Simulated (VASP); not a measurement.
## Be2TeSe4: single point with r2SCAN+rVV10

Be2TeSe4:

```
CELL_PARAMETERS angstrom
-2.64412 2.64412 5.87075
2.64412 -2.64412 5.87075
2.64412 2.64412 -5.87075
ATOMIC_POSITIONS crystal
Be 0.59170 0.59170 0.00000
Be 0.40830 0.40830 0.00000
Te 0.00000 0.00000 0.00000
Se 0.00000 0.50000 0.50000
Se 0.50000 0.00000 0.50000
Se 0.76489 0.76489 0.00000
Se 0.23511 0.23511 0.00000
```

- Program: VASP 6.6.1
- Task: single point
- Functional: r2SCAN
- Dispersion: rVV10
- Potentials or basis: VASP PAW PBE potentials, release 64 (Be, Te, Se)
- Cutoff: 660 eV
- k mesh: 8 × 8 × 8
- Occupations: fermi-dirac, width 0.03 eV
- Spin: no spin polarisation

* Pressure: 0.0 GPa
* Largest force: 0.107 eV/Å
* Band gap on the k mesh: zero (bands 17 and 18 overlap by 0.76 eV)

Forces in eV/Å, atoms in the order of the input:
```
Be   0.000  0.000  0.107
Be   0.000  0.000 -0.107
Te   0.000  0.000  0.000
Se   0.000  0.000  0.000
Se   0.000  0.000  0.000
Se   0.000  0.000 -0.032
Se   0.000  0.000  0.032
```

Stress tensor (GPa, compression positive):
```
 0.43  0.00  0.00
 0.00  0.43  0.00
 0.00  0.00 -0.89
```

Levels at points of the mesh, in eV from the Fermi level:
```csv
k point,band 14,band 15,band 16,band 17,band 18,band 19,band 20,band 21
"(0.00, 0.00, 0.00)",-1.78,-1.73,-1.16,0.20,0.20,0.96,4.21,5.32
"(0.50, 0.00, 0.00)",-1.53,-1.13,-1.06,-0.40,-0.40,1.27,2.24,3.76
"(0.50, 0.50, 0.00)",-1.19,-1.09,-0.59,0.10,0.22,0.37,0.50,2.62
"(0.50, 0.50, 0.50)",-1.60,-1.55,-1.55,-0.14,-0.14,2.12,3.08,3.08
```

It took 52 min on 1 thread of Oxide Virtual Turin-like Processor (shared host), peak memory 1.5 GiB.

Caveat: semilocal functionals underestimate gaps, and a narrow one can read as zero; the PAW data sets were made with another functional, which shifts forces and pressure a little; spin-orbit coupling is left out, which moves the levels of the heavy elements.
